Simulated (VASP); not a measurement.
Input of a VASP 6.6.1 run:

Contents of INCAR:

```
  PREC = Accurate
  ENCUT = 400
  EDIFF = 1E-6
  ISMEAR = 0
  SIGMA = 0.04
  LREAL = F
  LASPH = T
  NELM = 120
  ALGO = Normal
  ISIF = 2
  LWAVE = F
  LCHARG = F
  LDIPOL = T
  IDIPOL = 3
  DIPOL = 0.5 0.5 0.424
  GGA = PE
  IVDW = 12
  NBANDS = 46
  GGA_COMPAT = F
  NELMDL = -8
```

KPOINTS

```
regular mesh
0
Gamma
  6 6 1
```

Contents of POSCAR:

```
ZrS2
1.0
    0.0000000000      6.2509231511      0.0000000000
   -5.4134582151     -3.1254615264      0.0000000000
    0.0000000000      0.0000000000     21.1000000000
S Zr
6 3
Direct
    0.6666670000      0.6666670000      0.3533432688
    0.3344800312      1.0004075067      0.3536377730
    1.0012811657      0.3325691201      0.3537234433
    0.3355574556      0.3337839248      0.4939811559
    1.0001032382      0.6665482954      0.4933021933
    0.6672055054      0.9993840069      0.4936296481
    0.3346364741      0.6668730281      0.4234817183
    0.0001707069     -0.0008896553      0.4235081114
    0.6678399190      0.3336178215      0.4233408585
```

Potentials or basis: VASP PAW PBE potentials, release 64 (S, Zr_sv).

The run is started by

```console
$ cat potpaw_PBE.64/S/POTCAR potpaw_PBE.64/Zr_sv/POTCAR > POTCAR
$ mpirun -np 1 vasp_std > vasp.out
```

Problem. Estimate the dispersion energy per atom.

Solution. -0.251 eV.

Problem. Predict the band gap on the k mesh.

Solution. 0.96 eV.

Problem. What does it give for the largest force?

Solution. 0.110 eV/Å.

Forces in eV/Å, atoms in the order of the input:
```
S    0.003  0.034 -0.009
S    0.019 -0.007 -0.034
S   -0.022 -0.018 -0.045
S    0.023 -0.042 -0.099
S    0.005  0.036  0.037
S   -0.026  0.000 -0.019
Zr   0.041 -0.005  0.061
Zr  -0.077  0.031  0.060
Zr   0.036 -0.029  0.048
```

The PBE+D3(BJ) single point behind this (9 atoms in its input) took 18 min (wall time) on one MPI rank of AMD EPYC 7R43 (Zen 3). The host was shared with other jobs, which can slow a run.
